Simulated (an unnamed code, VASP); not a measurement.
**Two plane-wave programs on BP**

File INCAR:

```
PREC = Accurate ; ENCUT = 420
EDIFF = 1E-6 ; ISMEAR = -5
SIGMA = 0.02 ; LREAL = False
LASPH = True ; NELM = 120
ALGO = Normal ; ISIF = 2
LWAVE = False ; LCHARG = False
LDIPOL = True ; IDIPOL = 3
DIPOL = 0.5 0.5 0.500 ; GGA = PE
NBANDS = 11 ; GGA_COMPAT = False
NELMDL = -8
```

The input KPOINTS:

```
Automatic mesh
0
Gamma
  12 12 1
```

Contents of POSCAR:

```
BP
1.0
    3.0350000000      0.0000000000      0.0000000000
   -1.5175000000      2.6283871005      0.0000000000
    0.0000000000      0.0000000000     28.0000000000
B P
1 1
Direct
    0.3333333333      0.6666666667      0.5101964286
    0.6666666667      0.3333333333      0.4898035714
```

Input for the unnamed code:

```yaml
crystal:
  lattice:
    - [3.035, 0.0, 0.0]
    - [-1.5175, 2.6283871005, 0.0]
    - [0.0, 0.0, 28.0]
  atoms:
    - { symbol: B, position: [0.3333333333, 0.6666666667, 0.5101964286] }
    - { symbol: P, position: [0.6666666667, 0.3333333333, 0.4898035714] }
  periodic: [true, true, false]
kpoints:
  mp_grid: { grid: [12, 12, 1] }
hamiltonian:
  xc: pbe
  pseudopotentials: { kind: paw, source: dft }
scf:
  occupations: { method: tetrahedron }
  lower_state_search: light
output:
  forces: true
  eigenvalues: true
  stress: true
```

Alike in both runs: task single point; functional PBE; k mesh 12 × 12 × 1; occupations tetrahedron; no spin polarisation.

|  | VASP | unnamed code |
| --- | --- | --- |
| version | VASP 6.6.1 | unnamed code |
| potentials or method | VASP PAW PBE potentials, release 64 (B, P) | scalar-relativistic, plane waves |
| plane-wave cutoff (eV) | 420 | 710 |
| valence electrons in the cell | 8 | 8 |

The unnamed code gave:

* gap on the k mesh at the Fermi level (eV): 1.07
* rms of the force components (eV/Å): 1.101

Which values does VASP return?

gap on the k mesh at the Fermi level (eV): 1.05; rms of the force components (eV/Å): 1.107.

Atom by atom the forces differ by 0.005 eV/Å (rms over components). The unnamed code's warnings: band table not solved further, tetrahedron derivatives may miss energy slope.

Time and hardware:

|  | unnamed code | VASP |
| --- | --- | --- |
| wall time | 8.4 s | not given |
| run on | 1 thread | 1 core |
| processor | AMD EPYC 7R43 (Zen 3) | Intel Xeon 8259CL |
| launch command | `dft run input.yaml --threads 1 --pin off --max-ram 3072MiB --backend cpu --events-out ev --progress --plain --runs-dir out` | `mpirun -np 1 vasp_std > vasp.out` |

Each time is that of a single run on a host shared with other jobs, which can slow it. A time includes anything else that the run computed. The unnamed code was a development build. These times show the scale of the cost.
